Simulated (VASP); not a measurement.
# Ni (Pm-3n) in VASP: notebook, part 2 of 2

VASP 6.6.1. The steps go on from the part before.

### Step 5. Relaxation of cell and atoms, PBEsol

This run uses another cell than the first one, of 10.94 Å³/atom, 1.030 times its volume.

INCAR

```
SYSTEM = Ni
  PREC = Accurate
  ENCUT = 600
  EDIFF = 1E-7
  ISMEAR = -1
  SIGMA = 0.1
  LREAL = .FALSE.
  LASPH = .TRUE.
  NELM = 120
  ALGO = Normal
  ISIF = 3
  LWAVE = .FALSE.
  LCHARG = .FALSE.
  GGA = PS
  IBRION = 2
  NSW = 80
  EDIFFG = -0.01
  GGA_COMPAT = .FALSE.
  NELMIN = 4
```

KPOINTS

```
Automatic mesh
0
G
  6 6 6
  0 0 0
```

POSCAR

```
Ni
1.0
    4.4398105893      0.0000000000      0.0000000000
    0.0000000000      4.4398105893      0.0000000000
    0.0000000000      0.0000000000      4.4398105893
Ni
8
Direct
    0.0000000000      0.0000000000      0.0000000000
    0.5000000000      0.5000000000      0.5000000000
    0.2500000000      0.0000000000      0.5000000000
    0.7500000000      0.0000000000      0.5000000000
    0.5000000000      0.2500000000      0.0000000000
    0.5000000000      0.7500000000      0.0000000000
    0.0000000000      0.5000000000      0.2500000000
    0.0000000000      0.5000000000      0.7500000000
```

Potentials or basis: VASP PAW PBE potentials, release 64 (Ni).

On the command line:

```
cat potpaw_PBE.64/Ni/POTCAR > POTCAR
mpirun -np 1 vasp_std > vasp.out
```

OUTCAR:

```text
SYSTEM = Ni
   PREC = Accurate
   ENCUT = 600
   EDIFF = 1E-7
   ISMEAR = -1
   LREAL = .FALSE.
   LASPH = .TRUE.
   NELM = 120
   ISIF = 3
   GGA = PS
   IBRION = 2
   NSW = 80
   EDIFFG = -0.01
   NELMIN = 4

 ion  position               nearest neighbor table
   1  0.000  0.000  0.000-   3 2.48   4 2.48   5 2.48   6 2.48   7 2.48   8 2.48   3 2.48   4 2.48
                             7 2.48   8 2.48   5 2.48   6 2.48
   2  0.500  0.500  0.500-   3 2.48   4 2.48   5 2.48   6 2.48   7 2.48   8 2.48   5 2.48   6 2.48
                             3 2.48   4 2.48   7 2.48   8 2.48
   3  0.250  0.000  0.500-   4 2.22   4 2.22   1 2.48   1 2.48   2 2.48   2 2.48   8 2.72   5 2.72
                             5 2.72   6 2.72   6 2.72   7 2.72   8 2.72   7 2.72
   4  0.750  0.000  0.500-   3 2.22   3 2.22   1 2.48   1 2.48   2 2.48   2 2.48   8 2.72   5 2.72
                             5 2.72   6 2.72   6 2.72   7 2.72   8 2.72   7 2.72
   5  0.500  0.250  0.000-   6 2.22   6 2.22   1 2.48   2 2.48   2 2.48   1 2.48   8 2.72   4 2.72
                             3 2.72   4 2.72   3 2.72   7 2.72   7 2.72   8 2.72
   6  0.500  0.750  0.000-   5 2.22   5 2.22   1 2.48   2 2.48   2 2.48   1 2.48   8 2.72   4 2.72
                             3 2.72   4 2.72   3 2.72   7 2.72   7 2.72   8 2.72
   7  0.000  0.500  0.250-   8 2.22   8 2.22   1 2.48   2 2.48   1 2.48   2 2.48   3 2.72   4 2.72
                             5 2.72   3 2.72   4 2.72   6 2.72   5 2.72   6 2.72
   8  0.000  0.500  0.750-   7 2.22   7 2.22   1 2.48   2 2.48   1 2.48   2 2.48   3 2.72   4 2.72
                             5 2.72   3 2.72   4 2.72   6 2.72   5 2.72   6 2.72

  LATTYP: Found a simple cubic cell.
 ALAT       =     4.4398105893

  Lattice vectors:

 A1 = (   4.4398105893,   0.0000000000,   0.0000000000)
 A2 = (   0.0000000000,   4.4398105893,   0.0000000000)
 A3 = (   0.0000000000,   0.0000000000,   4.4398105893)

Analysis of symmetry for initial positions (statically):
=====================================================================
 Subroutine PRICEL returns:
 Original cell was already a primitive cell.

 Routine SETGRP: Setting up the symmetry group for a
 simple cubic supercell.

 Subroutine GETGRP returns: Found 48 space group operations
 (whereof 24 operations were pure point group operations)
 out of a pool of 48 trial point group operations.

The static configuration has the point symmetry T_h .
 The point group associated with its full space group is O_h .

Analysis of symmetry for dynamics (positions and initial velocities):
=====================================================================
 Subroutine PRICEL returns:
 Original cell was already a primitive cell.

 Routine SETGRP: Setting up the symmetry group for a
 simple cubic supercell.

 Subroutine GETGRP returns: Found 48 space group operations
 (whereof 24 operations were pure point group operations)
 out of a pool of 48 trial point group operations.

The dynamic configuration has the point symmetry T_h .
 The point group associated with its full space group is O_h .

 Subroutine INISYM returns: Found 48 space group operations
 (whereof 24 operations are pure point group operations),
 and found     1 'primitive' translations

----------------------------------------------------------------------------------------

                                     Primitive cell

  volume of cell :      87.5172

  direct lattice vectors                    reciprocal lattice vectors
     4.439810589  0.000000000  0.000000000     0.225234834  0.000000000  0.000000000
     0.000000000  4.439810589  0.000000000     0.000000000  0.225234834  0.000000000
     0.000000000  0.000000000  4.439810589     0.000000000  0.000000000  0.225234834
[... 44 lines left out ...]
     0.000000000  0.000000000  0.000000000

 Subroutine IBZKPT returns following result:
 ===========================================

 Found     20 irreducible k-points:

 Following reciprocal coordinates:
            Coordinates               Weight
  0.000000  0.000000  0.000000      1.000000
  0.166667  0.000000  0.000000      6.000000
  0.333333  0.000000  0.000000      6.000000
  0.500000  0.000000  0.000000      3.000000
  0.166667  0.166667  0.000000     12.000000
  0.333333  0.166667  0.000000     24.000000
[... 12 lines left out ...]
  0.500000  0.500000  0.333333      6.000000
  0.500000  0.500000  0.500000      1.000000
   k-points           NKPTS =     20   k-points in BZ     NKDIM =     20   number of bands    NBANDS=     48
   number of dos      NEDOS =    301   number of ions     NIONS =      8
   total plane-waves  NPLWV =  46656
   dimension x,y,z NGX =    36 NGY =   36 NGZ =   36
   dimension x,y,z NGXF=    72 NGYF=   72 NGZF=   72
   ions per type =               8
   NGX,Y,Z   is equivalent  to a cutoff of  13.48, 13.48, 13.48 a.u.
   NGXF,Y,Z  is equivalent  to a cutoff of  26.96, 26.96, 26.96 a.u.
 SYSTEM =  Ni
   PREC   = accura    normal or accurate (medium, high low for compatibility)
   ISTART =      0    job   : 0-new  1-cont  2-samecut
   ICHARG =      2    charge: 1-file 2-atom 10-const
   ISPIN  =      1    spin polarized calculation?
   LNONCOLLINEAR =      F non collinear calculations
   LSORBIT =      F    spin-orbit coupling
   LASPH  =      T    aspherical Exc in radial PAW
   ENCUT  =  600.0 eV  44.10 Ry    6.64 a.u.   8.87  8.87  8.87*2*pi/ulx,y,z
   NELM   =    120;   NELMIN=  4; NELMDL= -5     # of ELM steps
   EDIFF  = 0.1E-06   stopping-criterion for ELM
   LREAL  =      F    real-space projection
   EDIFFG = -.1E-01   stopping-criterion for IOM
   NSW    =     80    number of steps for IOM
   IBRION =      2    ionic relax: 0-MD 1-quasi-New 2-CG
   NFREE  =      1    steps in history (QN), initial steepest desc. (CG)
   ISIF   =      3    stress and relaxation
   ISYM   =      2    0-nonsym 1-usesym 2-fastsym
   POTIM  = 0.5000    time-step for ionic-motion
   TEBEG  =    0.0;   TEEND  =   0.0 temperature during run
   PSTRESS=    0.0 pullay stress
   NELECT =      80.0000    total number of electrons
   NUPDOWN=      -1.0000    fix difference up-down
   EMIN   =  10.00;   EMAX   =-10.00  energy-range for DOS
   EFERMI =   0.00;   METHOD = LEGACY
   ISMEAR =    -1;   SIGMA  =   0.10  broadening in eV -4-tet -1-fermi 0-gaus
   EFERMI_NEDOS =   21; number of points for ismear=-14 and -15
   IALGO  =     38    algorithm
   IMIX   =      4    mixing-type and parameters
     AMIX     =   0.40;   BMIX     =  1.00
     AMIX_MAG =   1.60;   BMIX_MAG =  1.00
  volume/ion in A,a.u.               =      10.94        73.82
  Fermi-wavevector in a.u.,A,eV,Ry     =   1.588816  3.002428 34.345698  2.524338
  Thomas-Fermi vector in A             =   2.687762
   LORBIT       =      0    0 simple, 1 ext, 2 COOP (PROOUT), +10 PAW based schemes
   GGA     = PS    functional components
   LHFCALC =     F    Hartree Fock is set to
   AEXX    =    0.0000 exact exchange contribution
   IVDW    =     0    specifies the selected vdW correction
   LEPSILON=     F    determine dielectric tensor
   LRPA    =     F    only Hartree local field effects (RPA)
 conjugate gradient relaxation of ions
 non-spin polarized calculation
  energy-cutoff  :      600.00
  volume of cell :       87.52
 maximum number of plane-waves:      2968
 NGX is ok and might be reduce to    36
   NGX = 17   NGY = 17   NGZ = 17

--------------------------------------- Ionic step        1  -------------------------------------------

 number of electron      79.9999927 magnetization

 Free energy of the ion-electron system (eV)
  ---------------------------------------------------
  ext. energy  EPLUGINS =         0.00000000
  ---------------------------------------------------
  free energy    TOTEN  =       -47.97429994 eV

  energy without entropy =      -47.30758906  energy(sigma->0) =      -47.64094450

------------------------ aborting loop because EDIFF is reached ----------------------------------------

  FORCE on cell =-STRESS in cart. coord.  units (eV):
  Direction    XX          YY          ZZ          XY          YZ          ZX
  --------------------------------------------------------------------------------------
  -------------------------------------------------------------------------------------
  Total       -3.7048909     -3.7048909     -3.7048909      0.0000000      0.0000000      0.0000000
  in kB      -67.8254485    -67.8254485    -67.8254485      0.0000000      0.0000000      0.0000000
  external PRESSURE =     -67.8254485 kB  Pullay stress =       0.0000000 kB
[... 71 lines left out ...]
--------------------------------------- Ionic step        3  -------------------------------------------

 number of electron      79.9999998 magnetization

 Free energy of the ion-electron system (eV)
  ---------------------------------------------------
  ext. energy  EPLUGINS =         0.00000000
  ---------------------------------------------------
  free energy    TOTEN  =       -48.03844701 eV

  energy without entropy =      -47.39472401  energy(sigma->0) =      -47.71658551

 E-fermi :   9.4664     XC(G=0): -13.5883

 val. band max:        9.4662441455   @ k =   0.3333   0.1667   0.1667
 cond. band min:       9.4711320384   @ k =   0.5000   0.0000   0.0000
 fundamental gap:      0.0048878929
 Fermi energy:         9.4664006213

 k-point     1 :       0.0000    0.0000    0.0000
  band No.  band energies     occupation
      1       0.3404      2.00000
      2       4.7202      2.00000
      3       4.7202      2.00000
      4       5.3671      2.00000
      5       5.8353      2.00000
      6       5.8353      2.00000
[... 1044 lines left out ...]
  FREE ENERGIE OF THE ION-ELECTRON SYSTEM (eV)
  ---------------------------------------------------
  free  energy   TOTEN  =       -48.0384470140 eV

  energy  without entropy=      -47.3947240057  energy(sigma->0) =      -47.71658551

 reached required accuracy - stopping structural energy minimisation
```

Wall time 4.2 min (1 thread of Intel Xeon Platinum 8488C (Sapphire Rapids), shared host); peak memory 0.24 GiB.

Results:

```yaml
Free_energy: -48.0384 eV
Relaxed_volume: 10.58 Å³/atom
Relaxed_cell: a = 4.390 Å, b = 4.390 Å, c = 4.390 Å, α = 90.00°, β = 90.00°, γ = 90.00°
Space_group_after_relaxing_to_0.05_Å: Pm-3n (No. 223)
Energy_gained_by_relaxing: 8.0 meV/atom
Ionic_steps: 3
Pressure_after_relaxing: 0.0 GPa
Band_gap_on_the_k_mesh: zero (band 40 reaches 9.49 eV, above the bottom of band 41 at 9.34 eV)
```

The path:
```csv
step,energy change (eV),largest force (eV/Å),pressure (GPa),volume (Å³)
1,0.0000,0.0000,-6.78,87.52
2,0.0039,0.0000,8.01,81.78
3,-0.0641,0.0000,-0.01,84.61
```

Final structure:
```xyz
8
Lattice="4.3901 0.0000 0.0000 0.0000 4.3901 0.0000 0.0000 0.0000 4.3901" Properties=species:S:1:pos:R:3 pbc="T T T"
Ni    0.0000    0.0000    0.0000
Ni    2.1950    2.1950    2.1950
Ni    1.0975    0.0000    2.1950
Ni    3.2926    0.0000    2.1950
Ni    2.1950    1.0975    0.0000
Ni    2.1950    3.2926    0.0000
Ni    0.0000    2.1950    1.0975
Ni    0.0000    2.1950    3.2926
```

Caveat: the PAW data sets were made with another functional, which shifts forces and pressure a little; the run has no spin polarisation. Spin polarisation is off, so any magnetic state and its effect on volume and gap are missing.

### Step 6. Overview

```csv
task,spin,cell,k mesh,cutoff (eV),smearing,gap on the mesh (eV),pressure (GPa)
single point,"collinear, ferromagnetic start","a = 4.396 Å, 8 atoms",8 × 8 × 8,520,fermi-dirac 0.05 eV,none,0.1
single point,off,"a = 4.391 Å, 8 atoms",6 × 6 × 6,600,fermi-dirac 0.1 eV,none,-0.2
single point,off,"a = 4.391 Å, 8 atoms",8 × 8 × 8,600,fermi-dirac 0.1 eV,none,-0.1
relaxation of cell and atoms,off,"relaxed from a = 4.440 Å, 8 atoms",6 × 6 × 6,600,fermi-dirac 0.1 eV,none,0.0
```

Alike in all rows: level PBEsol; potentials or basis VASP PAW PBE potentials, release 64 (Ni).

Caveats: the PAW data sets were made with another functional, which shifts forces and pressure a little.

Total energies depend on the potentials used, so only differences within one code and one set of settings carry meaning.
